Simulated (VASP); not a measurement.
# HfN (Fm-3m) in VASP: single point with PBE

Aim: the single point of HfN with PBE.

All numbers are computed with VASP 6.6.1; they aren't measurements. Logs are shortened: lines on timing, memory, paths and dates and some standing lists are left out, and cuts for length are marked.

### 1 The cell of the first run

The structure is cubic, space group Fm-3m (No. 225). Conventional cell: a = 4.548 Å, b = 4.548 Å, c = 4.548 Å, α = 90.00°, β = 90.00°, γ = 90.00°. Within 3.0 Å of Hf (site symmetry m-3m) lie 6 N at 2.27 Å. N (site symmetry m-3m) has 6 Hf at 2.27 Å within 3.0 Å.

### 2 Single point, PBE

Input file INCAR:

```
  PREC = Accurate
  ENCUT = 600
  EDIFF = 1E-6
  ISMEAR = 0
  SIGMA = 0.02
  LREAL = F
  LASPH = T
  NELM = 120
  ALGO = Normal
  ISIF = 2
  LWAVE = F
  LCHARG = F
  GGA = PE
  NBANDS = 14
  GGA_COMPAT = F
```

Input file KPOINTS:

```
regular mesh
0
Gamma
  9 9 9
```

Input file POSCAR:

```
HfN
1.0
    0.0000000000      2.2738129308      2.2738129308
    2.2738129308      0.0000000000      2.2738129308
    2.2738129308      2.2738129308      0.0000000000
Hf N
1 1
Direct
    0.0000000000      0.0000000000      0.0000000000
    0.5000000000      0.5000000000      0.5000000000
```

Potentials or basis: VASP PAW PBE potentials, release 64 (Hf_pv, N).

Launch:

```
> cat potpaw_PBE.64/Hf_pv/POTCAR potpaw_PBE.64/N/POTCAR > POTCAR
> mpirun -np 1 vasp_std > vasp.out
```

OUTCAR:

```text
PREC = Accurate
   ENCUT = 600
   EDIFF = 1E-6
   ISMEAR = 0
   LREAL = F
   LASPH = T
   NELM = 120
   ISIF = 2
   GGA = PE

 ion  position               nearest neighbor table
   1  0.000  0.000  0.000-   2 2.27   2 2.27   2 2.27   2 2.27   2 2.27   2 2.27
   2  0.500  0.500  0.500-   1 2.27   1 2.27   1 2.27   1 2.27   1 2.27   1 2.27

  LATTYP: Found a face centered cubic cell.
 ALAT       =     4.5476258616

  Lattice vectors:

 A1 = (   0.0000000000,   2.2738129308,   2.2738129308)
 A2 = (   2.2738129308,   0.0000000000,   2.2738129308)
 A3 = (   2.2738129308,   2.2738129308,   0.0000000000)

Analysis of symmetry for initial positions (statically):
=====================================================================
 Subroutine PRICEL returns:
 Original cell was already a primitive cell.

 Routine SETGRP: Setting up the symmetry group for a
 face centered cubic supercell.

 Subroutine GETGRP returns: Found 48 space group operations
 (whereof 48 operations were pure point group operations)
 out of a pool of 48 trial point group operations.

The static configuration has the point symmetry O_h .

Analysis of symmetry for dynamics (positions and initial velocities):
=====================================================================
 Subroutine PRICEL returns:
 Original cell was already a primitive cell.

 Routine SETGRP: Setting up the symmetry group for a
 face centered cubic supercell.

 Subroutine GETGRP returns: Found 48 space group operations
 (whereof 48 operations were pure point group operations)
 out of a pool of 48 trial point group operations.

The dynamic configuration has the point symmetry O_h .

 Subroutine INISYM returns: Found 48 space group operations
 (whereof 48 operations are pure point group operations),
 and found     1 'primitive' translations

----------------------------------------------------------------------------------------

                                     Primitive cell

  volume of cell :      23.5123

  direct lattice vectors                    reciprocal lattice vectors
     0.000000000  2.273812931  2.273812931    -0.219894958  0.219894958  0.219894958
     2.273812931  0.000000000  2.273812931     0.219894958 -0.219894958  0.219894958
     2.273812931  2.273812931  0.000000000     0.219894958  0.219894958 -0.219894958

  length of vectors
     3.215657085  3.215657085  3.215657085     0.380869240  0.380869240  0.380869240

  position of ions in fractional coordinates (direct lattice)
     0.000000000  0.000000000  0.000000000
     0.500000000  0.500000000  0.500000000

  ion indices of the primitive-cell ions
   primitive index   ion index
                 1           1
                 2           2

----------------------------------------------------------------------------------------

 KPOINTS: regular mesh

Automatic generation of k-mesh.
 Grid dimensions read from file:
 generate k-points for:    9    9    9

 Generating k-lattice:

  Cartesian coordinates                     Fractional coordinates (reciprocal lattice)
    -0.024432773  0.024432773  0.024432773     0.111111111  0.000000000  0.000000000
     0.024432773 -0.024432773  0.024432773     0.000000000  0.111111111  0.000000000
     0.024432773  0.024432773 -0.024432773     0.000000000  0.000000000  0.111111111

  Length of vectors
     0.042318804  0.042318804  0.042318804

  Shift w.r.t. Gamma in fractional coordinates (k-lattice)
     0.000000000  0.000000000  0.000000000

 Subroutine IBZKPT returns following result:
 ===========================================

 Found     35 irreducible k-points:

 Following reciprocal coordinates:
            Coordinates               Weight
  0.000000  0.000000  0.000000      1.000000
  0.111111  0.000000  0.000000      8.000000
  0.222222  0.000000  0.000000      8.000000
  0.333333  0.000000  0.000000      8.000000
  0.444444  0.000000  0.000000      8.000000
  0.111111  0.111111  0.000000      6.000000
[... 16 lines left out ...]
 -0.333333  0.333333  0.000000     12.000000
  0.444444  0.444444  0.000000      6.000000
 [... further k-points ...]
   k-points           NKPTS =     35   k-points in BZ     NKDIM =     35   number of bands    NBANDS=     14
   number of dos      NEDOS =    301   number of ions     NIONS =      2
   total plane-waves  NPLWV =  21952
   dimension x,y,z NGX =    28 NGY =   28 NGZ =   28
   dimension x,y,z NGXF=    56 NGYF=   56 NGZF=   56
   ions per type =               1   1
   NGX,Y,Z   is equivalent  to a cutoff of  14.48, 14.48, 14.48 a.u.
   NGXF,Y,Z  is equivalent  to a cutoff of  28.95, 28.95, 28.95 a.u.
 SYSTEM =  unknown system
   PREC   = accura    normal or accurate (medium, high low for compatibility)
   ISTART =      0    job   : 0-new  1-cont  2-samecut
   ICHARG =      2    charge: 1-file 2-atom 10-const
   ISPIN  =      1    spin polarized calculation?
   LNONCOLLINEAR =      F non collinear calculations
   LSORBIT =      F    spin-orbit coupling
   LASPH  =      T    aspherical Exc in radial PAW
   ENCUT  =  600.0 eV  44.10 Ry    6.64 a.u.   6.42  6.42  6.42*2*pi/ulx,y,z
   NELM   =    120;   NELMIN=  2; NELMDL= -5     # of ELM steps
   EDIFF  = 0.1E-05   stopping-criterion for ELM
   LREAL  =      F    real-space projection
   EDIFFG = 0.1E-04   stopping-criterion for IOM
   NSW    =      0    number of steps for IOM
   IBRION =     -1    ionic relax: 0-MD 1-quasi-New 2-CG
   NFREE  =      0    steps in history (QN), initial steepest desc. (CG)
   ISIF   =      2    stress and relaxation
   ISYM   =      2    0-nonsym 1-usesym 2-fastsym
   POTIM  = 0.5000    time-step for ionic-motion
   TEBEG  =    0.0;   TEEND  =   0.0 temperature during run
   PSTRESS=    0.0 pullay stress
   NELECT =      15.0000    total number of electrons
   NUPDOWN=      -1.0000    fix difference up-down
   EMIN   =  10.00;   EMAX   =-10.00  energy-range for DOS
   EFERMI =   0.00;   METHOD = LEGACY
   ISMEAR =     0;   SIGMA  =   0.02  broadening in eV -4-tet -1-fermi 0-gaus
   EFERMI_NEDOS =   21; number of points for ismear=-14 and -15
   IALGO  =     38    algorithm
   IMIX   =      4    mixing-type and parameters
     AMIX     =   0.40;   BMIX     =  1.00
     AMIX_MAG =   1.60;   BMIX_MAG =  1.00
  volume/ion in A,a.u.               =      11.76        79.33
  Fermi-wavevector in a.u.,A,eV,Ry     =   1.409312  2.663214 27.023356  1.986161
  Thomas-Fermi vector in A             =   2.531381
   LORBIT       =      0    0 simple, 1 ext, 2 COOP (PROOUT), +10 PAW based schemes
   GGA     = PE    functional components
   LHFCALC =     F    Hartree Fock is set to
   AEXX    =    0.0000 exact exchange contribution
   IVDW    =     0    specifies the selected vdW correction
   LEPSILON=     F    determine dielectric tensor
   LRPA    =     F    only Hartree local field effects (RPA)
 non-spin polarized calculation
 Gauss-broadening in eV      SIGMA  =   0.02
  energy-cutoff  :      600.00
  volume of cell :       23.51
 maximum number of plane-waves:       801
 NGX is ok and might be reduce to    28

 number of electron      15.0000000 magnetization

 Free energy of the ion-electron system (eV)
  ---------------------------------------------------
  ext. energy  EPLUGINS =         0.00000000
  ---------------------------------------------------
  free energy    TOTEN  =       -21.76374806 eV

  energy without entropy =      -21.76303595  energy(sigma->0) =      -21.76339200

 E-fermi :   8.1872     XC(G=0): -12.6306

 val. band max:        8.1830383672   @ k =   0.4444   0.2222   0.1111
 cond. band min:       8.2580531369   @ k =   0.1111   0.0000   0.0000
 fundamental gap:      0.0750147696
 Fermi energy:         8.1871577624

 k-point     1 :       0.0000    0.0000    0.0000
  band No.  band energies     occupation
      1     -23.0261      2.00000
      2     -23.0261      2.00000
      3     -23.0261      2.00000
      4      -9.1816      2.00000
      5       5.2091      2.00000
      6       5.2091      2.00000
      7       5.2091      2.00000
      8       7.8725      2.00000
      9       7.8725      2.00000
     10       7.8725      2.00000
     11       9.8222      0.00000
     12      10.1286      0.00000
     13      10.1286      0.00000
     14      17.7259      0.00000

 k-point     2 :       0.1111    0.0000    0.0000
  band No.  band energies     occupation
      1     -23.1392      2.00000
      2     -23.0357      2.00000
      3     -23.0357      2.00000
      4      -8.9144      2.00000
      5       4.1244      2.00000
      6       4.5808      2.00000
      7       4.5808      2.00000
      8       8.1199      2.00000
      9       8.2581      0.00000
     10       8.2581      0.00000
     11      10.6757      0.00000
     12      10.9951      0.00000
     13      10.9951      0.00000
     14      18.6362      0.00000

 k-point     3 :       0.2222    0.0000    0.0000
  band No.  band energies     occupation
      1     -23.4134      2.00000
      2     -23.0600      2.00000
      3     -23.0600      2.00000
      4      -8.2121      2.00000
      5       2.2751      2.00000
      6       3.5060      2.00000
      7       3.5060      2.00000
      8       8.5732      0.00000
      9       9.2115      0.00000
     10       9.2115      0.00000
     11      12.3061      0.00000
     12      12.8754      0.00000
     13      12.8754      0.00000
     14      20.3242      0.00000
[... 324 lines left out ...]
 k-point    23 :      -0.3333    0.3333    0.0000
  band No.  band energies     occupation
      1     -23.6088      2.00000
      2     -23.5523      2.00000
      3     -23.1965      2.00000
      4      -7.2943      2.00000
      5       1.1764      2.00000
      6       2.6990      2.00000
      7       2.8317      2.00000
      8       8.7414      0.00000
      9      11.2651      0.00000
     10      11.8622      0.00000
     11      13.5864      0.00000
     12      15.8904      0.00000
     13      17.8955      0.00000
     14      19.8472      0.00000

 k-point    24 :       0.4444    0.4444    0.0000
  band No.  band energies     occupation
      1     -23.7454      2.00000
      2     -23.3043      2.00000
      3     -23.3043      2.00000
      4      -8.0601      2.00000
      5       2.5875      2.00000
      6       4.5057      2.00000
      7       4.5057      2.00000
      8       4.5577      2.00000
      9      12.1220      0.00000
     10      13.3555      0.00000
     11      13.4991      0.00000
     12      13.4991      0.00000
     13      16.2680      0.00000
     14      17.4395      0.00000

 [... further k-points ...]

------------------------ aborting loop because EDIFF is reached ----------------------------------------

  FORCE on cell =-STRESS in cart. coord.  units (eV):
  Direction    XX          YY          ZZ          XY          YZ          ZX
  --------------------------------------------------------------------------------------
  -------------------------------------------------------------------------------------
  Total       -0.3542385     -0.3542385     -0.3542385      0.0000000     -0.0000000      0.0000000
  in kB      -24.1386038    -24.1386038    -24.1386038      0.0000000     -0.0000000      0.0000000
  external PRESSURE =     -24.1386038 kB  Pullay stress =       0.0000000 kB

 VOLUME and BASIS-vectors are now :
 -----------------------------------------------------------------------------
  energy-cutoff  :      600.00
  volume of cell :       23.51
      direct lattice vectors                 reciprocal lattice vectors
     0.000000000  2.273812931  2.273812931    -0.219894958  0.219894958  0.219894958
     2.273812931  0.000000000  2.273812931     0.219894958 -0.219894958  0.219894958
     2.273812931  2.273812931  0.000000000     0.219894958  0.219894958 -0.219894958

 POSITION                                       TOTAL-FORCE (eV/Angst)
 -----------------------------------------------------------------------------------
      0.00000      0.00000      0.00000         0.000000      0.000000      0.000000
      2.27381      2.27381      2.27381         0.000000      0.000000      0.000000
 -----------------------------------------------------------------------------------
    total drift:                                0.000000      0.000000      0.000000

  FREE ENERGIE OF THE ION-ELECTRON SYSTEM (eV)
  ---------------------------------------------------
  free  energy   TOTEN  =       -21.7637480563 eV

  energy  without entropy=      -21.7630359482  energy(sigma->0) =      -21.76339200
```

Run time: 20 s. Hardware: 1 thread of Intel Xeon (Emerald Rapids), shared host; peak memory 0.16 GiB.

Results:

- Free energy: -21.7637 eV
- Pressure: -2.4 GPa
- Band gap on the k mesh: zero (an odd number of electrons rules out a gap without spin polarisation)

Levels at points of the mesh, in eV from the Fermi level:
| k point | band 4 | band 5 | band 6 | band 7 | band 8 | band 9 | band 10 | band 11 | band 12 | band 13 |
| --- | --- | --- | --- | --- | --- | --- | --- | --- | --- | --- |
| (0.00, 0.00, 0.00) | -17.37 | -2.98 | -2.98 | -2.98 | -0.31 | -0.31 | -0.31 | 1.64 | 1.94 | 1.94 |

Caveat: spin-orbit coupling is left out, which moves the levels of the heavy elements; an odd number of electrons without spin polarisation forces a metal; a magnetic or distorted state may lie lower.

The gap in the log of VASP goes by the Fermi energy; the results here count the filled bands.